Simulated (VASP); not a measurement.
# Re (Fm-3m) in VASP: further runs, part 2 of 2

VASP 6.6.1.

### 4 Single point, PBEsol

This run uses another cell than the first one, of 14.61 Å³/atom.

Input file INCAR:

```
  PREC = Accurate
  ENCUT = 600
  EDIFF = 1E-6
  ISMEAR = -1
  SIGMA = 0.1
  LREAL = False
  LASPH = True
  NELM = 120
  ALGO = Normal
  ISIF = 2
  LWAVE = False
  LCHARG = False
  GGA = PS
  NBANDS = 10
  GGA_COMPAT = False
```

Input file KPOINTS:

```
regular mesh
0
Gamma
  18 18 18
```

Input file POSCAR:

```
Re
1.0
    0.0000000000      1.9405031901      1.9405031901
    1.9405031901      0.0000000000      1.9405031901
    1.9405031901      1.9405031901      0.0000000000
Re
1
Direct
    0.0000000000      0.0000000000      0.0000000000
```

Potentials or basis: VASP PAW PBE potentials, release 64 (Re).

On the command line:

```console
$ cat potpaw_PBE.64/Re/POTCAR > POTCAR
$ mpirun -np 1 vasp_std > vasp.out
```

OUTCAR:

```text
PREC = Accurate
   ENCUT = 600
   EDIFF = 1E-6
   ISMEAR = -1
   LREAL = False
   LASPH = True
   NELM = 120
   ISIF = 2
   GGA = PS

 ion  position               nearest neighbor table
   1  0.000  0.000  0.000-

  LATTYP: Found a face centered cubic cell.
 ALAT       =     3.8810063802

  Lattice vectors:

 A1 = (   0.0000000000,   1.9405031901,   1.9405031901)
 A2 = (   1.9405031901,   0.0000000000,   1.9405031901)
 A3 = (   1.9405031901,   1.9405031901,   0.0000000000)

Analysis of symmetry for initial positions (statically):
=====================================================================
 Subroutine PRICEL returns:
 Original cell was already a primitive cell.

 Routine SETGRP: Setting up the symmetry group for a
 face centered cubic supercell.

 Subroutine GETGRP returns: Found 48 space group operations
 (whereof 48 operations were pure point group operations)
 out of a pool of 48 trial point group operations.

The static configuration has the point symmetry O_h .

Analysis of symmetry for dynamics (positions and initial velocities):
[... 163 lines left out ...]

 k-point     1 :       0.0000    0.0000    0.0000
  band No.  band energies     occupation
      1      -2.1406      2.00000
      2       6.1338      2.00000
      3       6.1338      2.00000
      4       6.1338      2.00000
      5       9.3564      0.00001
      6       9.3564      0.00001
      7      22.0309      0.00000
      8      27.7012      0.00000
      9      27.7012      0.00000
     10      27.7012      0.00000
[... 287 lines left out ...]
 k-point    24 :      -0.2222    0.0556    0.0000
  band No.  band energies     occupation
      1       0.1880      2.00000
      2       5.1644      2.00000
      3       6.5975      2.00000
      4       6.7335      2.00000
      5       8.9157      0.00041
      6       9.9838      0.00000
      7      22.4304      0.00000
      8      25.9704      0.00000
      9      30.6951      0.00000
     10      32.0059      0.00000

 [... further k-points ...]

------------------------ aborting loop because EDIFF is reached ----------------------------------------

  FORCE on cell =-STRESS in cart. coord.  units (eV):
  Direction    XX          YY          ZZ          XY          YZ          ZX
  --------------------------------------------------------------------------------------
  -------------------------------------------------------------------------------------
  Total        0.0043068      0.0043068      0.0043068      0.0000000      0.0000000      0.0000000
  in kB        0.4721617      0.4721617      0.4721617      0.0000000      0.0000000      0.0000000
  external PRESSURE =       0.4721617 kB  Pullay stress =       0.0000000 kB

 VOLUME and BASIS-vectors are now :
 -----------------------------------------------------------------------------
  energy-cutoff  :      600.00
  volume of cell :       14.61
      direct lattice vectors                 reciprocal lattice vectors
     0.000000000  1.940503190  1.940503190    -0.257665127  0.257665127  0.257665127
     1.940503190  0.000000000  1.940503190     0.257665127 -0.257665127  0.257665127
     1.940503190  1.940503190  0.000000000     0.257665127  0.257665127 -0.257665127

 POSITION                                       TOTAL-FORCE (eV/Angst)
 -----------------------------------------------------------------------------------
      0.00000      0.00000      0.00000        -0.000000     -0.000000     -0.000000
 -----------------------------------------------------------------------------------
    total drift:                                0.000000     -0.000000     -0.000000

  FREE ENERGIE OF THE ION-ELECTRON SYSTEM (eV)
  ---------------------------------------------------
  free  energy   TOTEN  =       -13.3155845838 eV

  energy  without entropy=      -13.2861192033  energy(sigma->0) =      -13.30085189
```

OSZICAR:

```text
N       E                     dE             d eps       ncg     rms          rms(c)
DAV:   1     0.714573501385E+01    0.71457E+01   -0.36570E+03  5906   0.858E+02
DAV:   2    -0.133882955297E+02   -0.20534E+02   -0.18618E+02  5878   0.172E+02
DAV:   3    -0.140646891148E+02   -0.67639E+00   -0.63719E+00  6244   0.646E+01
DAV:   4    -0.140705397453E+02   -0.58506E-02   -0.58414E-02  6478   0.324E+00
DAV:   5    -0.140705533010E+02   -0.13556E-04   -0.13554E-04  5882   0.599E-02    0.317E+01
DAV:   6    -0.135161164477E+02    0.55444E+00   -0.45125E-01  6180   0.177E+01    0.132E+01
DAV:   7    -0.133221032680E+02    0.19401E+00   -0.35353E-01  6220   0.149E+01    0.665E-01
DAV:   8    -0.133160837741E+02    0.60195E-02   -0.29019E-03  5896   0.417E-01    0.110E-01
DAV:   9    -0.133155802082E+02    0.50357E-03   -0.33573E-04  5632   0.148E-01    0.282E-02
DAV:  10    -0.133155844756E+02   -0.42674E-05   -0.19748E-05  5136   0.504E-02    0.267E-03
DAV:  11    -0.133155845838E+02   -0.10811E-06   -0.25906E-07  3534   0.866E-03
   1 F= -.13315585E+02 E0= -.13300852E+02  d E =-.294654E-01
```

Run time: 17 s. Hardware: 1 thread of Intel Xeon 8481C, shared host; peak memory 0.17 GiB.

What came out:

```
Free energy            : -13.3156 eV
Pressure               : 0.0 GPa
Band gap on the k mesh : zero (an odd number of electrons rules out a gap without spin polarisation)
```

Levels at points of the mesh, in eV from the Fermi level:
| k point | band 2 | band 3 | band 4 | band 5 | band 6 | band 7 |
| --- | --- | --- | --- | --- | --- | --- |
| (0.00, 0.00, 0.00) | -1.93 | -1.93 | -1.93 | 1.29 | 1.29 | 13.96 |
| (0.50, 0.00, 0.00) | -2.15 | -2.15 | 0.23 | 3.88 | 3.88 | 10.07 |
| (0.50, 0.50, 0.00) | -6.02 | 2.84 | 3.83 | 4.65 | 4.65 | 12.34 |

Caveat: the PAW data sets were made with another functional, which shifts forces and pressure a little; spin-orbit coupling is left out, which moves the levels of the heavy elements.

### 5 Overview

| task | cell | k mesh | gap on the mesh (eV) | pressure (GPa) |
| --- | --- | --- | --- | --- |
| single point | a = 2.445 Å, angles 60.0°, 1 atom | 19 × 19 × 19 | none | 290.1 |
| relaxation of cell and atoms | relaxed to 280 GPa from a = 2.446 Å, angles 60.0°, 1 atom | 19 × 19 × 19 | none | 280.0 |
| single point | a = 2.744 Å, angles 60.0°, 1 atom | 18 × 18 × 18 | none | 0.0 |

Alike in all rows: level PBEsol; potentials or basis VASP PAW PBE potentials, release 64 (Re); no spin polarisation; cutoff (eV) 600; smearing fermi-dirac 0.1 eV.

Caveats: the PAW data sets were made with another functional, which shifts forces and pressure a little; spin-orbit coupling is left out, which moves the levels of the heavy elements; the cell stands under pressure (at least some runs); the cell is relaxed towards a set pressure, so the run minimises the enthalpy, not the energy (at least some runs).

Absolute energies hang on the potentials; compare differences alone.
